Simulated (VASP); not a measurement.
# SnO (rocksalt type) (Fm-3m) in VASP: a series of runs, part 2 of 2

VASP 6.6.1. Earlier steps stand in the parts before.

**4. Electric field gradients, PBE (volume scaled by 1.025)**

Contents of INCAR:

```
SYSTEM = SnO
PREC = Accurate
ENCUT = 520
EDIFF = 1E-8
ISMEAR = -1
SIGMA = 0.03
LREAL = .False.
LASPH = .True.
NELM = 80
ALGO = Normal
ISIF = 2
LWAVE = .False.
LCHARG = .False.
GGA = PE
LEFG = .True.
NBANDS = 17
```

Contents of KPOINTS:

```
regular mesh
0
Gamma
  14 14 14
  0 0 0
```

Contents of POSCAR:

```
SnO
1.0
    0.0000000000      2.5801318444      2.5801318444
    2.5801318444      0.0000000000      2.5801318444
    2.5801318444      2.5801318444      0.0000000000
Sn O
1 1
Direct
    0.0000000000      0.0000000000      0.0000000000
    0.5000000000      0.5000000000      0.5000000000
```

Potentials or basis: VASP PAW PBE potentials, release 64 (Sn_d, O).

Started as:

```sh
$ cat potpaw_PBE.64/Sn_d/POTCAR potpaw_PBE.64/O/POTCAR > POTCAR
$ mpirun -np 1 vasp_std > vasp.out
```

OUTCAR:

```text
SYSTEM = SnO
   PREC = Accurate
   ENCUT = 520
   EDIFF = 1E-8
   ISMEAR = -1
   LREAL = .False.
   LASPH = .True.
   NELM = 80
   ISIF = 2
   GGA = PE

 ion  position               nearest neighbor table
   1  0.000  0.000  0.000-   2 2.58   2 2.58   2 2.58   2 2.58   2 2.58   2 2.58
   2  0.500  0.500  0.500-   1 2.58   1 2.58   1 2.58   1 2.58   1 2.58   1 2.58

  LATTYP: Found a face centered cubic cell.
 ALAT       =     5.1602636888

  Lattice vectors:

 A1 = (   0.0000000000,   2.5801318444,   2.5801318444)
 A2 = (   2.5801318444,   0.0000000000,   2.5801318444)
 A3 = (   2.5801318444,   2.5801318444,   0.0000000000)

Analysis of symmetry for initial positions (statically):
=====================================================================
 Subroutine PRICEL returns:
 Original cell was already a primitive cell.

 Routine SETGRP: Setting up the symmetry group for a
 face centered cubic supercell.

 Subroutine GETGRP returns: Found 48 space group operations
 (whereof 48 operations were pure point group operations)
 out of a pool of 48 trial point group operations.

The static configuration has the point symmetry O_h .

Analysis of symmetry for dynamics (positions and initial velocities):
=====================================================================
 Subroutine PRICEL returns:
 Original cell was already a primitive cell.

 Routine SETGRP: Setting up the symmetry group for a
 face centered cubic supercell.

 Subroutine GETGRP returns: Found 48 space group operations
 (whereof 48 operations were pure point group operations)
 out of a pool of 48 trial point group operations.

The dynamic configuration has the point symmetry O_h .

 Subroutine INISYM returns: Found 48 space group operations
 (whereof 48 operations are pure point group operations),
 and found     1 'primitive' translations

----------------------------------------------------------------------------------------

                                     Primitive cell

  volume of cell :      34.3523

  direct lattice vectors                    reciprocal lattice vectors
     0.000000000  2.580131844  2.580131844    -0.193788547  0.193788547  0.193788547
     2.580131844  0.000000000  2.580131844     0.193788547 -0.193788547  0.193788547
     2.580131844  2.580131844  0.000000000     0.193788547  0.193788547 -0.193788547

  length of vectors
     3.648857447  3.648857447  3.648857447     0.335651609  0.335651609  0.335651609

  position of ions in fractional coordinates (direct lattice)
     0.000000000  0.000000000  0.000000000
     0.500000000  0.500000000  0.500000000

  ion indices of the primitive-cell ions
   primitive index   ion index
                 1           1
                 2           2

----------------------------------------------------------------------------------------

 KPOINTS: regular mesh

Automatic generation of k-mesh.
 Grid dimensions read from file:
[... 65 lines left out ...]
   EDIFF  = 0.1E-07   stopping-criterion for ELM
   LREAL  =      F    real-space projection
   EDIFFG = 0.1E-06   stopping-criterion for IOM
   NSW    =      0    number of steps for IOM
   IBRION =     -1    ionic relax: 0-MD 1-quasi-New 2-CG
   NFREE  =      0    steps in history (QN), initial steepest desc. (CG)
   ISIF   =      2    stress and relaxation
   ISYM   =      2    0-nonsym 1-usesym 2-fastsym
   POTIM  = 0.5000    time-step for ionic-motion
   TEBEG  =    0.0;   TEEND  =   0.0 temperature during run
   PSTRESS=    0.0 pullay stress
   NELECT =      20.0000    total number of electrons
   NUPDOWN=      -1.0000    fix difference up-down
   EMIN   =  10.00;   EMAX   =-10.00  energy-range for DOS
   EFERMI =   0.00;   METHOD = LEGACY
   ISMEAR =    -1;   SIGMA  =   0.03  broadening in eV -4-tet -1-fermi 0-gaus
   EFERMI_NEDOS =   21; number of points for ismear=-14 and -15
   IALGO  =     38    algorithm
   IMIX   =      4    mixing-type and parameters
     AMIX     =   0.40;   BMIX     =  1.00
     AMIX_MAG =   1.60;   BMIX_MAG =  1.00
  volume/ion in A,a.u.               =      17.18       115.91
  Fermi-wavevector in a.u.,A,eV,Ry     =   1.366993  2.583242 25.424794  1.868670
  Thomas-Fermi vector in A             =   2.493085
   LORBIT       =      0    0 simple, 1 ext, 2 COOP (PROOUT), +10 PAW based schemes
   GGA     = PE    functional components
   LHFCALC =     F    Hartree Fock is set to
   AEXX    =    0.0000 exact exchange contribution
   IVDW    =     0    specifies the selected vdW correction
   LEPSILON=     F    determine dielectric tensor
   LRPA    =     F    only Hartree local field effects (RPA)
 non-spin polarized calculation
  energy-cutoff  :      520.00
  volume of cell :       34.35
 maximum number of plane-waves:       944
   NGX = 13   NGY = 13   NGZ = 13

 number of electron      19.9999998 magnetization

 Free energy of the ion-electron system (eV)
  ---------------------------------------------------
  ext. energy  EPLUGINS =         0.00000000
  ---------------------------------------------------
  free energy    TOTEN  =       -10.46867591 eV

  energy without entropy =      -10.46791490  energy(sigma->0) =      -10.46829541

 E-fermi :   7.2679     XC(G=0): -10.5813

 val. band max:        7.2411025872   @ k =  -0.4286   0.1429   0.0714
 cond. band min:       7.2900950505   @ k =  -0.4286   0.1429   0.0714
 fundamental gap:      0.0489924633
 Fermi energy:         7.2679280631

 k-point     1 :       0.0000    0.0000    0.0000
  band No.  band energies     occupation
      1     -14.3291      2.00000
      2     -14.3291      2.00000
      3     -14.3291      2.00000
      4     -14.2674      2.00000
      5     -14.2674      2.00000
      6     -11.1185      2.00000
[... 457 lines left out ...]
      4     -14.2936      2.00000
      5     -14.2538      2.00000
      6     -10.7778      2.00000
[... 9 lines left out ...]
     16      20.5665      0.00000
     17      22.8438      0.00000

 [... further k-points ...]
[... 5 lines left out ...]
  --------------------------------------------------------------------------------------
  -------------------------------------------------------------------------------------
  Total       -0.4544349     -0.4544349     -0.4544349     -0.0000000     -0.0000000      0.0000000
  in kB      -21.1946670    -21.1946670    -21.1946670     -0.0000000     -0.0000000      0.0000000
  external PRESSURE =     -21.1946670 kB  Pullay stress =       0.0000000 kB

 VOLUME and BASIS-vectors are now :
 -----------------------------------------------------------------------------
  energy-cutoff  :      520.00
  volume of cell :       34.35
      direct lattice vectors                 reciprocal lattice vectors
     0.000000000  2.580131844  2.580131844    -0.193788547  0.193788547  0.193788547
     2.580131844  0.000000000  2.580131844     0.193788547 -0.193788547  0.193788547
     2.580131844  2.580131844  0.000000000     0.193788547  0.193788547 -0.193788547

 POSITION                                       TOTAL-FORCE (eV/Angst)
 -----------------------------------------------------------------------------------
      0.00000      0.00000      0.00000         0.000000     -0.000000      0.000000
      2.58013      2.58013      2.58013        -0.000000      0.000000     -0.000000
 -----------------------------------------------------------------------------------
    total drift:                                0.000000      0.000000      0.000000

  FREE ENERGIE OF THE ION-ELECTRON SYSTEM (eV)
  ---------------------------------------------------
  free  energy   TOTEN  =       -10.4686759089 eV

  energy  without entropy=      -10.4679149038  energy(sigma->0) =      -10.46829541

 Electric field gradients (V/A^2)
---------------------------------------------------------------------
 ion       V_xx      V_yy      V_zz      V_xy      V_xz      V_yz
---------------------------------------------------------------------
   1       0.000    -0.000     0.000     0.002     0.002     0.002
   2      -0.000     0.000     0.000    -0.000    -0.000    -0.000
---------------------------------------------------------------------

 Electric field gradients after diagonalization (V/A^2)
 (convention: |V_zz| > |V_xx| > |V_yy|)
----------------------------------------------------------------------
 ion       V_xx      V_yy      V_zz     asymmetry (V_yy - V_xx)/ V_zz
----------------------------------------------------------------------
   1      -0.002    -0.002     0.004       0.000
   2       0.000     0.000    -0.001       0.000
----------------------------------------------------------------------

           NMR quadrupolar parameters

 Cq : quadrupolar parameter    Cq=e*Q*V_zz/h
 eta: asymmetry parameters     (V_yy - V_xx)/ V_zz
 Q  : nuclear electric quadrupole moment in mb (millibarn)
----------------------------------------------------------------------
 ion       Cq(MHz)       eta       Q (mb)
----------------------------------------------------------------------
   1       0.000       0.000       1.000
   2      -0.000       0.000       1.000
----------------------------------------------------------------------
```

Run time: 50 s. Hardware: 1 thread of Intel Xeon 6975P-C (Granite Rapids), shared host; peak memory 0.19 GiB.

Results:

```
Free energy            : -10.4687 eV
Pressure               : -2.1 GPa
Band gap on the k mesh : 0.05 eV, direct
```

Levels at points of the mesh, in eV from the valence-band top:
```
           k point  band 8  band 9  band 10  band 11  band 12  band 13
(0.00, 0.00, 0.00)   -3.11   -3.11    -3.11     7.28     7.28     7.28
(0.50, 0.00, 0.00)   -2.93   -2.93    -0.78     0.55     4.14     4.14
(0.50, 0.50, 0.00)   -4.78   -4.15    -4.15     3.40     5.16     5.54
```

Caveat: without QUAD_EFG the Cq values of the log hold for a quadrupole moment of 1 mb, not for the nuclei; spin-orbit coupling is left out, which moves the levels of the heavy elements. A k mesh can miss the band edges.

**5. The runs side by side**

| cell | gap on the mesh (eV) | pressure (GPa) |
| --- | --- | --- |
| a = 3.589 Å, angles 60.0°, 2 atoms | 0.10 | 2.5 |
| a = 3.619 Å, angles 60.0°, 2 atoms | 0.12 | 0.0 |
| a = 3.649 Å, angles 60.0°, 2 atoms | 0.05 | -2.1 |

Alike in all rows: task electric field gradients; level PBE; potentials or basis VASP PAW PBE potentials, release 64 (Sn_d, O); no spin polarisation; k mesh 14 × 14 × 14; cutoff (eV) 520; smearing fermi-dirac 0.03 eV.

Caveats: spin-orbit coupling is left out, which moves the levels of the heavy elements.

Absolute energies hang on the potentials; compare differences alone.
